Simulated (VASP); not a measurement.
# CdS (I-4m2) in VASP: single point with r2SCAN

Aim: the single point of CdS with r2SCAN.

Program: VASP 6.6.1. These are calculated values, not measurements. Logs are shortened: lines on timing, memory, paths and dates and some standing lists are left out, and cuts for length are marked.

## Step 1: The cell of the first run

The structure is tetragonal, space group I-4m2 (No. 119). The conventional cell has a = 4.157 Å, b = 4.157 Å, c = 6.025 Å, α = 90.00°, β = 90.00°, γ = 90.00°. Within 3.4 Å of Cd (site symmetry -4m2) lie 4 S at 2.57 Å. S (site symmetry -4m2) has 4 Cd at 2.57 Å within 3.4 Å.

## Step 2: Single point, r2SCAN (uniaxial z strain +2.5%)

Input file POSCAR:

```
CdS
1.0
    0.0000000000      2.9392148365      3.0126952074
    2.9392148365      0.0000000000      3.0126952074
    2.9392148365      2.9392148365      0.0000000000
Cd S
1 1
Direct
    0.0000000000      0.0000000000      0.0000000000
    0.2500000000      0.2500000000      0.2500000000
```

Input file INCAR.step1:

```
PREC = Accurate
ENCUT = 700
ISMEAR = 0
SIGMA = 0.01
LREAL = F
LASPH = T
NELM = 120
NBANDS = 20
GGA = PE
ALGO = Normal
EDIFF = 1E-5
LWAVE = T
LCHARG = F
GGA_COMPAT = F
```

Input file INCAR.step2:

```
PREC = Accurate
ENCUT = 700
EDIFF = 1E-6
ISMEAR = 0
SIGMA = 0.01
LREAL = F
LASPH = T
NELM = 120
ALGO = Normal
ISIF = 2
LWAVE = F
LCHARG = F
METAGGA = R2SCAN
LMIXTAU = T
NBANDS = 20
ISTART = 1
GGA_COMPAT = F
```

Input file KPOINTS:

```
Automatic mesh
0
Gamma
  8 8 8
```

Potentials or basis: VASP PAW PBE potentials, release 64 (Cd_sv_GW, S).

Started as:

```sh
$ cat potpaw_PBE.64/Cd_sv_GW/POTCAR potpaw_PBE.64/S/POTCAR > POTCAR
$ cp INCAR.step1 INCAR
$ mpirun -np 1 vasp_std > vasp.out
$ cp INCAR.step2 INCAR
$ mpirun -np 1 vasp_std > vasp.out
```

OUTCAR:

```text
PREC = Accurate
   ENCUT = 700
   EDIFF = 1E-6
   ISMEAR = 0
   LREAL = F
   LASPH = T
   NELM = 120
   ISIF = 2
   METAGGA = R2SCAN
   ISTART = 1

 ion  position               nearest neighbor table
   1  0.000  0.000  0.000-   2 2.57   2 2.57   2 2.57   2 2.57
   2  0.250  0.250  0.250-   1 2.57   1 2.57   1 2.57   1 2.57

  LATTYP: Found a body centered tetragonal cell.
 ALAT       =     4.1566774845
 C/A-ratio  =     1.4495689014

  Lattice vectors:

 A1 = (  -2.9392148365,   0.0000000000,   3.0126952074)
 A2 = (   2.9392148365,   0.0000000000,   3.0126952074)
 A3 = (   0.0000000000,   2.9392148365,  -3.0126952074)

Analysis of symmetry for initial positions (statically):
=====================================================================
 Subroutine PRICEL returns:
 Original cell was already a primitive cell.

 Routine SETGRP: Setting up the symmetry group for a
 body centered tetragonal supercell.

 Subroutine GETGRP returns: Found  8 space group operations
 (whereof  8 operations were pure point group operations)
 out of a pool of 16 trial point group operations.

The static configuration has the point symmetry D_2d.

Analysis of symmetry for dynamics (positions and initial velocities):
=====================================================================
 Subroutine PRICEL returns:
 Original cell was already a primitive cell.

 Routine SETGRP: Setting up the symmetry group for a
 body centered tetragonal supercell.

 Subroutine GETGRP returns: Found  8 space group operations
 (whereof  8 operations were pure point group operations)
 out of a pool of 16 trial point group operations.

The dynamic configuration has the point symmetry D_2d.

 Subroutine INISYM returns: Found  8 space group operations
 (whereof  8 operations are pure point group operations),
 and found     1 'primitive' translations

----------------------------------------------------------------------------------------

                                     Primitive cell

  volume of cell :      52.0533

  direct lattice vectors                    reciprocal lattice vectors
     0.000000000  2.939214837  3.012695207    -0.170113458  0.170113458  0.165964349
     2.939214837  0.000000000  3.012695207     0.170113458 -0.170113458  0.165964349
     2.939214837  2.939214837  0.000000000     0.170113458  0.170113458 -0.165964349

  length of vectors
     4.208956672  4.208956672  4.156677485     0.292269298  0.292269298  0.292269298

  position of ions in fractional coordinates (direct lattice)
     0.000000000  0.000000000  0.000000000
     0.250000000  0.250000000  0.250000000

  ion indices of the primitive-cell ions
   primitive index   ion index
                 1           1
                 2           2

----------------------------------------------------------------------------------------

 KPOINTS: Automatic mesh

Automatic generation of k-mesh.
 Grid dimensions read from file:
 generate k-points for:    8    8    8

 Generating k-lattice:

  Cartesian coordinates                     Fractional coordinates (reciprocal lattice)
    -0.021264182  0.021264182  0.020745544     0.125000000 -0.000000000  0.000000000
     0.021264182 -0.021264182  0.020745544    -0.000000000  0.125000000  0.000000000
     0.021264182  0.021264182 -0.020745544     0.000000000  0.000000000  0.125000000

  Length of vectors
     0.036533662  0.036533662  0.036533662

  Shift w.r.t. Gamma in fractional coordinates (k-lattice)
     0.000000000  0.000000000  0.000000000

 Subroutine IBZKPT returns following result:
 ===========================================

 Found     59 irreducible k-points:

 Following reciprocal coordinates:
            Coordinates               Weight
  0.000000  0.000000  0.000000      1.000000
  0.125000  0.000000  0.000000      8.000000
  0.250000  0.000000  0.000000      8.000000
  0.375000  0.000000  0.000000      8.000000
  0.500000  0.000000  0.000000      4.000000
  0.125000  0.125000  0.000000      2.000000
[... 16 lines left out ...]
  0.250000  0.000000  0.125000     16.000000
  0.375000 -0.000000  0.125000     16.000000
 [... further k-points ...]
   k-points           NKPTS =     59   k-points in BZ     NKDIM =     59   number of bands    NBANDS=     20
   number of dos      NEDOS =    301   number of ions     NIONS =      2
   total plane-waves  NPLWV =  46656
   dimension x,y,z NGX =    36 NGY =   36 NGZ =   36
   dimension x,y,z NGXF=    72 NGYF=   72 NGZF=   72
   ions per type =               1   1
   NGX,Y,Z   is equivalent  to a cutoff of  14.22, 14.22, 14.40 a.u.
   NGXF,Y,Z  is equivalent  to a cutoff of  28.44, 28.44, 28.80 a.u.
 SYSTEM =  unknown system
   PREC   = accura    normal or accurate (medium, high low for compatibility)
   ISTART =      1    job   : 0-new  1-cont  2-samecut
   ICHARG =      0    charge: 1-file 2-atom 10-const
   ISPIN  =      1    spin polarized calculation?
   LNONCOLLINEAR =      F non collinear calculations
   LSORBIT =      F    spin-orbit coupling
   LASPH  =      T    aspherical Exc in radial PAW
   ENCUT  =  700.0 eV  51.45 Ry    7.17 a.u.   9.08  9.08  8.97*2*pi/ulx,y,z
   NELM   =    120;   NELMIN=  2; NELMDL=  0     # of ELM steps
   EDIFF  = 0.1E-05   stopping-criterion for ELM
   LREAL  =      F    real-space projection
   EDIFFG = 0.1E-04   stopping-criterion for IOM
   NSW    =      0    number of steps for IOM
   IBRION =     -1    ionic relax: 0-MD 1-quasi-New 2-CG
   NFREE  =      0    steps in history (QN), initial steepest desc. (CG)
   ISIF   =      2    stress and relaxation
   ISYM   =      2    0-nonsym 1-usesym 2-fastsym
   POTIM  = 0.5000    time-step for ionic-motion
   TEBEG  =    0.0;   TEEND  =   0.0 temperature during run
   PSTRESS=    0.0 pullay stress
   NELECT =      26.0000    total number of electrons
   NUPDOWN=      -1.0000    fix difference up-down
   EMIN   =  10.00;   EMAX   =-10.00  energy-range for DOS
   EFERMI =   0.00;   METHOD = LEGACY
   ISMEAR =     0;   SIGMA  =   0.01  broadening in eV -4-tet -1-fermi 0-gaus
   EFERMI_NEDOS =   21; number of points for ismear=-14 and -15
   IALGO  =     38    algorithm
   IMIX   =      4    mixing-type and parameters
     AMIX     =   0.40;   BMIX     =  1.00
     AMIX_MAG =   1.60;   BMIX_MAG =  1.00
  volume/ion in A,a.u.               =      26.03       175.64
  Fermi-wavevector in a.u.,A,eV,Ry     =   1.298923  2.454608 22.955754  1.687200
  Thomas-Fermi vector in A             =   2.430220
   LORBIT       =      0    0 simple, 1 ext, 2 COOP (PROOUT), +10 PAW based schemes
   METAGGA = R2SCAN    functional components
   LHFCALC =     F    Hartree Fock is set to
   AEXX    =    0.0000 exact exchange contribution
   IVDW    =     0    specifies the selected vdW correction
   LEPSILON=     F    determine dielectric tensor
   LRPA    =     F    only Hartree local field effects (RPA)
 non-spin polarized calculation
 Gauss-broadening in eV      SIGMA  =   0.01
  energy-cutoff  :      700.00
  volume of cell :       52.05
 maximum number of plane-waves:      2216
   NGX = 19   NGY = 19   NGZ = 17

 number of electron      25.9999995 magnetization

 Free energy of the ion-electron system (eV)
  ---------------------------------------------------
  ext. energy  EPLUGINS =         0.00000000
  ---------------------------------------------------
  free energy    TOTEN  =       -29.74176815 eV

  energy without entropy =      -29.74176815  energy(sigma->0) =      -29.74176815

 E-fermi :   2.2358     XC(G=0):  -9.6136

 val. band max:        2.1354656511   @ k =   0.0000   0.0000   0.0000
 cond. band min:       3.5949649741   @ k =   0.0000   0.0000   0.0000
 fundamental gap:      1.4594993229
 Fermi energy:         2.2357614133

 k-point     1 :       0.0000    0.0000    0.0000
  band No.  band energies     occupation
      1    -101.9269      2.00000
      2     -62.0874      2.00000
      3     -62.0874      2.00000
      4     -62.0808      2.00000
      5     -10.4568      2.00000
      6      -5.7338      2.00000
[... 12 lines left out ...]
     19      13.9191      0.00000
     20      14.2334      0.00000

 k-point     2 :       0.1250    0.0000    0.0000
  band No.  band energies     occupation
      1    -101.9269      2.00000
      2     -62.0874      2.00000
      3     -62.0874      2.00000
      4     -62.0809      2.00000
      5     -10.4005      2.00000
      6      -5.7097      2.00000
[... 12 lines left out ...]
     19      13.5585      0.00000
     20      14.4048      0.00000

 k-point     3 :       0.2500    0.0000    0.0000
  band No.  band energies     occupation
      1    -101.9269      2.00000
      2     -62.0876      2.00000
      3     -62.0874      2.00000
      4     -62.0809      2.00000
      5     -10.2639      2.00000
      6      -5.6650      2.00000
[... 12 lines left out ...]
     19      13.2383      0.00000
     20      13.7321      0.00000

 k-point     4 :       0.3750    0.0000    0.0000
  band No.  band energies     occupation
      1    -101.9269      2.00000
      2     -62.0877      2.00000
      3     -62.0874      2.00000
      4     -62.0810      2.00000
      5     -10.1275      2.00000
      6      -5.6309      2.00000
[... 12 lines left out ...]
     19      14.0335      0.00000
     20      14.1008      0.00000

 k-point     5 :       0.5000    0.0000    0.0000
  band No.  band energies     occupation
      1    -101.9269      2.00000
      2     -62.0878      2.00000
      3     -62.0875      2.00000
      4     -62.0810      2.00000
      5     -10.0714      2.00000
      6      -5.6204      2.00000
[... 12 lines left out ...]
     19      15.0389      0.00000
     20      15.1659      0.00000
[... 353 lines left out ...]
      6      -5.4950      2.00000
[... 12 lines left out ...]
     19      14.9578      0.00000
     20      16.0635      0.00000

 k-point    22 :       0.1250    0.0000    0.1250
  band No.  band energies     occupation
      1    -101.9269      2.00000
      2     -62.0874      2.00000
      3     -62.0874      2.00000
      4     -62.0809      2.00000
      5     -10.3809      2.00000
      6      -5.6935      2.00000
[... 12 lines left out ...]
     19      14.0373      0.00000
     20      15.0766      0.00000

 k-point    23 :       0.2500    0.0000    0.1250
  band No.  band energies     occupation
      1    -101.9269      2.00000
      2     -62.0876      2.00000
      3     -62.0874      2.00000
      4     -62.0809      2.00000
      5     -10.2708      2.00000
      6      -5.6560      2.00000
[... 12 lines left out ...]
     19      13.9379      0.00000
     20      15.1088      0.00000

 k-point    24 :       0.3750   -0.0000    0.1250
  band No.  band energies     occupation
      1    -101.9269      2.00000
      2     -62.0877      2.00000
      3     -62.0875      2.00000
      4     -62.0810      2.00000
      5     -10.1351      2.00000
      6      -5.6195      2.00000
[... 12 lines left out ...]
     19      14.4533      0.00000
     20      14.6937      0.00000

 [... further k-points ...]

------------------------ aborting loop because EDIFF is reached ----------------------------------------

  FORCE on cell =-STRESS in cart. coord.  units (eV):
  Direction    XX          YY          ZZ          XY          YZ          ZX
  --------------------------------------------------------------------------------------
  -------------------------------------------------------------------------------------
  Total       -0.4316644     -0.4316644     -0.6022664      0.0000000      0.0000000      0.0000000
  in kB      -13.2864490    -13.2864490    -18.5375092      0.0000000      0.0000000      0.0000000
  external PRESSURE =     -15.0368024 kB  Pullay stress =       0.0000000 kB

 VOLUME and BASIS-vectors are now :
 -----------------------------------------------------------------------------
  energy-cutoff  :      700.00
  volume of cell :       52.05
      direct lattice vectors                 reciprocal lattice vectors
     0.000000000  2.939214837  3.012695207    -0.170113458  0.170113458  0.165964349
     2.939214837  0.000000000  3.012695207     0.170113458 -0.170113458  0.165964349
     2.939214837  2.939214837  0.000000000     0.170113458  0.170113458 -0.165964349

 POSITION                                       TOTAL-FORCE (eV/Angst)
 -----------------------------------------------------------------------------------
      0.00000      0.00000      0.00000         0.000000      0.000000     -0.000000
      1.46961      1.46961      1.50635         0.000000      0.000000      0.000000
 -----------------------------------------------------------------------------------
    total drift:                                0.000000      0.000000     -0.000000

  FREE ENERGIE OF THE ION-ELECTRON SYSTEM (eV)
  ---------------------------------------------------
  free  energy   TOTEN  =       -29.7417681514 eV

  energy  without entropy=      -29.7417681514  energy(sigma->0) =      -29.74176815
```

Wall time 4.1 min (1 thread of Intel Xeon Platinum 8259CL at 2.50GHz (Skylake/Cascade Lake), shared host); peak memory 0.3 GiB.

Results:

| Item | Value |
| --- | --- |
| Free energy | -29.7418 eV |
| Pressure | -1.5 GPa |
| Band gap on the k mesh | 1.46 eV |

Stress tensor (GPa, compression positive):
```
-1.33  0.00  0.00
 0.00 -1.33  0.00
 0.00  0.00 -1.85
```

Caveat: the cell differs from its parent crystal (uniaxial z strain +2.5%); the structure was generated, so it needn't be the stable form of CdS; the PAW data sets were made with another functional, which shifts forces and pressure a little.
